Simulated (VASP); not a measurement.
# AlB2N3 (P3m1) in VASP: notebook

AlB2N3 is run at these levels: PBE; tasks: single point.

Program: VASP 6.6.1. These are calculated values, not measurements. Logs are shortened: lines on timing, memory, paths and dates and some standing lists are left out, and cuts for length are marked.

### Step 1. The cell of the first run

It takes space group P3m1 (No. 156, trigonal). Conventional cell: a = 3.079 Å, b = 3.079 Å, c = 7.542 Å, α = 90.00°, β = 90.00°, γ = 120.00°. Al (site symmetry 3m) has 4 N at 1.89 Å within 2.5 Å. B (site symmetry 3m) has 4 N at 1.89 Å within 2.5 Å. B (site symmetry 3m) has 4 N at 1.89 Å within 2.5 Å. Within 2.5 Å of N (site symmetry 3m) lie 3 B at 1.89 Å and 1 Al at 1.89 Å. N (site symmetry 3m) has 3 Al at 1.89 Å and 1 B at 1.89 Å within 2.5 Å. Within 2.5 Å of N (site symmetry 3m) lie 4 B at 1.89 Å.

### Step 2. Single point, PBE

INCAR

```
  ALGO = Normal
  EDIFF = 1E-6
  ENCUT = 600
  GGA = PE
  GGA_COMPAT = F
  ISIF = 2
  ISMEAR = 0
  LASPH = T
  LCHARG = T
  LELF = T
  LREAL = F
  LVHAR = T
  LWAVE = F
  NBANDS = 21
  NELM = 120
  PREC = Accurate
  SIGMA = 0.1
```

KPOINTS

```
k-points
0
Gamma
  6 6 2
```

POSCAR

```
AlB2N3
1.0
    3.0788343700      0.0000000000      0.0000000000
   -1.5394171900      2.6663487800      0.0000000000
    0.0000000000      0.0000000000      7.5415732200
Al B N
1 2 3
Direct
    0.6666666700      0.3333333300      0.3333333300
    0.0000000000      0.0000000000      0.0000000000
    0.3333333300      0.6666666700      0.6666666700
    0.6666666700      0.3333333300      0.0833333300
    0.3333333300      0.6666666700      0.4166666700
    0.0000000000      0.0000000000      0.7500000000
```

Potentials or basis: VASP PAW PBE potentials, release 64 (Al, B, N).

Run with:

```bash
$ cat potpaw_PBE.64/Al/POTCAR potpaw_PBE.64/B/POTCAR potpaw_PBE.64/N/POTCAR > POTCAR
$ mpirun -np 1 vasp_std > vasp.out
```

OUTCAR:

```text
EDIFF = 1E-6
   ENCUT = 600
   GGA = PE
   ISIF = 2
   ISMEAR = 0
   LASPH = T
   LREAL = F
   NELM = 120
   PREC = Accurate

 ion  position               nearest neighbor table
   1  0.667  0.333  0.333-   5 1.89   5 1.89   4 1.89   5 1.89
   2  0.000  0.000  0.000-   4 1.89   4 1.89   4 1.89   6 1.89
   3  0.333  0.667  0.667-   6 1.89   6 1.89   6 1.89   5 1.89
   4  0.667  0.333  0.083-   2 1.89   2 1.89   2 1.89   1 1.89
   5  0.333  0.667  0.417-   1 1.89   1 1.89   3 1.89   1 1.89
   6  0.000  0.000  0.750-   3 1.89   3 1.89   3 1.89   2 1.89

  LATTYP: Found a hexagonal cell.
 ALAT       =     3.0788343700
 C/A-ratio  =     2.4494897463

  Lattice vectors:

 A1 = (   3.0788343700,   0.0000000000,   0.0000000000)
 A2 = (  -1.5394171900,   2.6663487800,   0.0000000000)
 A3 = (   0.0000000000,   0.0000000000,   7.5415732200)

Analysis of symmetry for initial positions (statically):
=====================================================================
 Subroutine PRICEL returns:
 Original cell was already a primitive cell.

 Routine SETGRP: Setting up the symmetry group for a
 hexagonal supercell.

 Subroutine GETGRP returns: Found  6 space group operations
 (whereof  6 operations were pure point group operations)
 out of a pool of 24 trial point group operations.

The static configuration has the point symmetry C_3v.

Analysis of symmetry for dynamics (positions and initial velocities):
=====================================================================
 Subroutine PRICEL returns:
 Original cell was already a primitive cell.

 Routine SETGRP: Setting up the symmetry group for a
 hexagonal supercell.

 Subroutine GETGRP returns: Found  6 space group operations
 (whereof  6 operations were pure point group operations)
 out of a pool of 24 trial point group operations.

The dynamic configuration has the point symmetry C_3v.

 Subroutine INISYM returns: Found  6 space group operations
 (whereof  6 operations are pure point group operations),
 and found     1 'primitive' translations

----------------------------------------------------------------------------------------

                                     Primitive cell

[... 85 lines left out ...]
   ENCUT  =  600.0 eV  44.10 Ry    6.64 a.u.   6.15  6.15 15.06*2*pi/ulx,y,z
   NELM   =    120;   NELMIN=  2; NELMDL= -5     # of ELM steps
   EDIFF  = 0.1E-05   stopping-criterion for ELM
   LREAL  =      F    real-space projection
   EDIFFG = 0.1E-04   stopping-criterion for IOM
   NSW    =      0    number of steps for IOM
   IBRION =     -1    ionic relax: 0-MD 1-quasi-New 2-CG
   NFREE  =      0    steps in history (QN), initial steepest desc. (CG)
   ISIF   =      2    stress and relaxation
   ISYM   =      2    0-nonsym 1-usesym 2-fastsym
   POTIM  = 0.5000    time-step for ionic-motion
   TEBEG  =    0.0;   TEEND  =   0.0 temperature during run
   PSTRESS=    0.0 pullay stress
   NELECT =      24.0000    total number of electrons
   NUPDOWN=      -1.0000    fix difference up-down
   EMIN   =  10.00;   EMAX   =-10.00  energy-range for DOS
   EFERMI =   0.00;   METHOD = LEGACY
   ISMEAR =     0;   SIGMA  =   0.10  broadening in eV -4-tet -1-fermi 0-gaus
   EFERMI_NEDOS =   21; number of points for ismear=-14 and -15
   IALGO  =     38    algorithm
   IMIX   =      4    mixing-type and parameters
     AMIX     =   0.40;   BMIX     =  1.00
     AMIX_MAG =   1.60;   BMIX_MAG =  1.00
  volume/ion in A,a.u.               =      10.32        69.63
  Fermi-wavevector in a.u.,A,eV,Ry     =   1.193686  2.255740 19.386760  1.424887
  Thomas-Fermi vector in A             =   2.329695
   LORBIT       =      0    0 simple, 1 ext, 2 COOP (PROOUT), +10 PAW based schemes
   GGA     = PE    functional components
   LHFCALC =     F    Hartree Fock is set to
   AEXX    =    0.0000 exact exchange contribution
   IVDW    =     0    specifies the selected vdW correction
   LEPSILON=     F    determine dielectric tensor
   LRPA    =     F    only Hartree local field effects (RPA)
 non-spin polarized calculation
 Gauss-broadening in eV      SIGMA  =   0.10
  energy-cutoff  :      600.00
  volume of cell :       61.91
 maximum number of plane-waves:      2080
 NGX is ok and might be reduce to    28
   NGX = 13   NGY = 13   NGZ = 31

 number of electron      24.0000003 magnetization

 Free energy of the ion-electron system (eV)
  ---------------------------------------------------
  ext. energy  EPLUGINS =         0.00000000
  ---------------------------------------------------
  free energy    TOTEN  =       -43.72235942 eV

  energy without entropy =      -43.72235942  energy(sigma->0) =      -43.72235942

 E-fermi :   3.8460     XC(G=0): -10.5035

 val. band max:        3.3771226707   @ k =   0.0000   0.0000   0.0000
 cond. band min:       6.2622233410   @ k =   0.0000   0.0000   0.0000
 fundamental gap:      2.8851006703
 Fermi energy:         3.8460186034

 k-point     1 :       0.0000    0.0000    0.0000
  band No.  band energies     occupation
      1     -11.8647      2.00000
      2     -10.5908      2.00000
      3     -10.3400      2.00000
      4      -1.9704      2.00000
      5      -1.4730      2.00000
      6       2.4404      2.00000
[... 325 lines left out ...]
     20      12.0411      0.00000
     21      13.5823      0.00000

------------------------ aborting loop because EDIFF is reached ----------------------------------------

  FORCE on cell =-STRESS in cart. coord.  units (eV):
  Direction    XX          YY          ZZ          XY          YZ          ZX
  --------------------------------------------------------------------------------------
  -------------------------------------------------------------------------------------
  Total      -16.9417660    -16.9417660    -17.4728004      0.0000000     -0.0000000     -0.0000000
  in kB     -438.4337978   -438.4337983   -452.1763688      0.0000008     -0.0000000     -0.0000000
  external PRESSURE =    -443.0146550 kB  Pullay stress =       0.0000000 kB

 VOLUME and BASIS-vectors are now :
 -----------------------------------------------------------------------------
  energy-cutoff  :      600.00
  volume of cell :       61.91
      direct lattice vectors                 reciprocal lattice vectors
     3.078834370  0.000000000  0.000000000     0.324798245  0.187522355  0.000000000
    -1.539417190  2.666348780  0.000000000     0.000000000  0.375044708  0.000000000
     0.000000000  0.000000000  7.541573220     0.000000000  0.000000000  0.132598328

 POSITION                                       TOTAL-FORCE (eV/Angst)
 -----------------------------------------------------------------------------------
      1.53942      0.88878      2.51386         0.000000      0.000000      1.124959
      0.00000      0.00000      0.00000         0.000000      0.000000     -0.805927
     -0.00000      1.77757      5.02772         0.000000     -0.000000     -0.058070
      1.53942      0.88878      0.62846         0.000000     -0.000000     -3.003005
     -0.00000      1.77757      3.14232        -0.000000      0.000000      2.581325
      0.00000      0.00000      5.65618         0.000000      0.000000      0.160718
 -----------------------------------------------------------------------------------
    total drift:                                0.000002     -0.000001     -0.000277

  FREE ENERGIE OF THE ION-ELECTRON SYSTEM (eV)
  ---------------------------------------------------
  free  energy   TOTEN  =       -43.7223594168 eV

  energy  without entropy=      -43.7223594168  energy(sigma->0) =      -43.72235942
```

OSZICAR:

```text
N       E                     dE             d eps       ncg     rms          rms(c)
DAV:   1     0.808467694827E+02    0.80847E+02   -0.12702E+04   588   0.117E+03
DAV:   2    -0.396624060355E+02   -0.12051E+03   -0.11526E+03   754   0.237E+02
DAV:   3    -0.474007115575E+02   -0.77383E+01   -0.76834E+01   806   0.617E+01
DAV:   4    -0.474722399870E+02   -0.71528E-01   -0.71435E-01   809   0.581E+00
DAV:   5    -0.474729160913E+02   -0.67610E-03   -0.67601E-03   797   0.575E-01    0.114E+01
DAV:   6    -0.436792281048E+02    0.37937E+01   -0.12550E+01   819   0.235E+01    0.449E+00
DAV:   7    -0.437438437527E+02   -0.64616E-01   -0.15477E+00   728   0.795E+00    0.306E+00
DAV:   8    -0.437231373595E+02    0.20706E-01   -0.11585E-01   714   0.249E+00    0.128E+00
DAV:   9    -0.437228256180E+02    0.31174E-03   -0.27256E-02   832   0.152E+00    0.334E-01
DAV:  10    -0.437219745933E+02    0.85102E-03   -0.77463E-03   770   0.594E-01    0.193E-01
DAV:  11    -0.437221642017E+02   -0.18961E-03   -0.13498E-03   790   0.243E-01    0.790E-02
DAV:  12    -0.437223337799E+02   -0.16958E-03   -0.20478E-04   720   0.997E-02    0.247E-02
DAV:  13    -0.437223562033E+02   -0.22423E-04   -0.29080E-05   819   0.370E-02    0.772E-03
DAV:  14    -0.437223589081E+02   -0.27048E-05   -0.41108E-06   809   0.159E-02    0.284E-03
DAV:  15    -0.437223594168E+02   -0.50873E-06   -0.88175E-07   418   0.685E-03
   1 F= -.43722359E+02 E0= -.43722359E+02  d E =-.443696E-12
```

It took 39 s on 1 thread of Intel Xeon 8481C, shared host; peak memory 0.2 GiB.

What came out:

```
Free energy            : -43.7224 eV
Pressure               : -44.3 GPa
Largest force          : 3.003 eV/Å
Band gap on the k mesh : 2.89 eV
```

Forces on the atoms (eV/Å):
```
Al   0.000  0.000  1.125
B    0.000  0.000 -0.806
B    0.000  0.000 -0.058
N    0.000  0.000 -3.003
N    0.000  0.000  2.581
N    0.000  0.000  0.161
```

Caveat: the cell stands under tension; forces of over 1 eV/Å act on the atoms, so gaps and moduli don't describe the material at rest.

(Continued in part 2 of 2.)
